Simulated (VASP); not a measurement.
Input of a VASP 6.6.1 run:

Contents of INCAR:

```
ALGO = Normal ; EDIFF = 1E-6
ENCUT = 520 ; GGA = PE
ISIF = 2 ; ISMEAR = 0
LASPH = T ; LCHARG = T
LELF = T ; LREAL = F
LVHAR = T ; LWAVE = F
NBANDS = 14 ; NELM = 100
PREC = Accurate ; SIGMA = 0.1
```

File KPOINTS:

```
k-points
0
Gamma
  18 18 10
```

File POSCAR:

```
Re
1.0
    2.7181926215      0.0000000000      0.0000000000
   -1.3590963107      2.3540238626      0.0000000000
    0.0000000000      0.0000000000      4.3925413419
Re
2
Direct
    0.3333333333      0.6666666667      0.2500000000
    0.6666666667      0.3333333333      0.7500000000
```

Potentials or basis: VASP PAW PBE potentials, release 64 (Re).

The run is started by

```sh
$ cat potpaw_PBE.64/Re/POTCAR > POTCAR
$ mpirun -np 1 vasp_std > vasp.out
```

(1) What does it give for the band gap on the k mesh?

(2) What does it give for the pressure?

## Answers

(1) zero (bands 7 and 8 overlap by 3.45 eV).

(2) 25.8 GPa.

Caveat: the cell stands under pressure; spin-orbit coupling is left out, which moves the levels of the heavy elements.

Time and hardware: the PBE single point behind this (2 atoms in its input) took 32 s on one MPI rank of Intel Xeon 6975P-C (Granite Rapids). The host was shared with other jobs, which can slow a run.
